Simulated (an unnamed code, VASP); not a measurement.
**Two plane-wave programs on BaTiO3**

```xyz
5
Lattice="3.9826 0.0000 0.0000 0.0000 3.9826 0.0000 0.0000 0.0000 3.9826" Properties=species:S:1:pos:R:3 pbc="T T T"
Ba    0.0000    0.0000    0.0000
Ti    1.9913    1.9913    1.9913
O     1.9913    1.9913    0.0000
O     1.9913    0.0000    1.9913
O     0.0000    1.9913    1.9913
```

Alike in both runs: task single point; functional r2SCAN; dispersion rVV10; k mesh 8 × 8 × 8; occupations fermi-dirac, width 0.03 eV; no spin polarisation.

|  | VASP | unnamed code |
| --- | --- | --- |
| version | VASP 6.6.1 | unnamed code |
| potentials or method | VASP PAW PBE potentials, release 64 (Ba_sv, Ti_sv, O_h) | plane waves, PAW |
| plane-wave cutoff (eV) | 1480 | 500 |
| valence electrons in the cell | 40 | 40 |

|  | VASP | unnamed code | unnamed code less VASP |
| --- | --- | --- | --- |
| gap on the k mesh at the Fermi level (eV) | 2.17 | 2.19 | +0.016 |
| pressure (GPa) | 2.2 | 0.0 | -2.22 |

VASP's potentials were made for PBE, not for r2SCAN.

Spin-orbit coupling is off throughout.

Cost of the runs:

- unnamed code: 4.9 s of wall time on 2 threads of an AMD EPYC 7R13 (Zen 3), started by `dft run input.yaml --threads 2 --pin off --max-ram 20275MiB --backend cpu --events-out ev --progress --plain --runs-dir out`.

Each run was timed once on a host shared with other jobs, which can slow it. A time includes anything else that the run computed. The unnamed code was a development build. These times show the scale of the cost.
